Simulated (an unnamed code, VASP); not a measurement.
## Bi in VASP and in the unnamed code

Contents of INCAR:

```
SYSTEM = Bi
  PREC = Accurate
  ENCUT = 520
  EDIFF = 1E-7
  ISMEAR = 0
  SIGMA = 0.15
  LREAL = .False.
  LASPH = .True.
  NELM = 60
  ALGO = Fast
  ISIF = 2
  LWAVE = .False.
  LCHARG = .True.
  GGA = PS
  IVDW = 12
  LELF = .True.
  LVHAR = .True.
  NBANDS = 14
```

The input KPOINTS:

```
regular mesh
0
Gamma
  18 18 18
  0 0 0
```

File POSCAR:

```
Bi
1.0
   -2.0483245797      2.0483245797      1.9008452099
    2.0483245797     -2.0483245797      1.9008452099
    2.0483245797      2.0483245797     -1.9008452099
Bi
1
Direct
    0.0000000000      0.0000000000      0.0000000000
```

Input for the unnamed code:

```yaml
crystal:
  lattice:
    - [-2.0483245797, 2.0483245797, 1.9008452099]
    - [2.0483245797, -2.0483245797, 1.9008452099]
    - [2.0483245797, 2.0483245797, -1.9008452099]
  atoms:
    - { symbol: Bi, position: [0.0, 0.0, 0.0] }
basis:
  ecutwfc: 420
kpoints:
  mp_grid: { grid: [18, 18, 18] }
hamiltonian:
  xc: pbesol
  pseudopotentials: { kind: paw }
  dispersion: d3bj
scf:
  occupations: { method: gaussian, width: 0.15 }
output:
  forces: true
  stress: true
  eigenvalues: true
```

Alike in both runs: task single point; functional PBEsol; dispersion D3(BJ); k mesh 18 × 18 × 18; occupations gaussian, width 0.15 eV; no spin polarisation.

```csv
,VASP,unnamed code
version,VASP 6.6.1,unnamed code
potentials or method,"VASP PAW PBE potentials, release 64 (Bi_d)","scalar-relativistic, plane waves, PAW"
plane-wave cutoff (eV),520,420
valence electrons in the cell,15,15
```

```tsv
	VASP	unnamed code	unnamed code less VASP
gap on the k mesh at the Fermi level (eV)	none	none	-
pressure (GPa)	-5.8	-5.8	+0.06
traceless stress, the component that is largest in VASP (GPa)	0.33	0.33	+0.002
```

VASP's potentials were made for PBE, not for PBEsol. A gap of «none» marks a metal or a gap that the smearing closes.

Spin-orbit coupling is off throughout.

Run times:

- unnamed code: 14 s of wall time on 1 thread of an Arm Neoverse N1, started by `dft run input.yaml --threads 1 --pin off --max-ram 2048MiB --backend cpu --events-out ev --progress --plain --runs-dir out`.

Each run was timed once on a shared host, so it is rough. A time includes anything else that the run computed. The unnamed code was a development build.
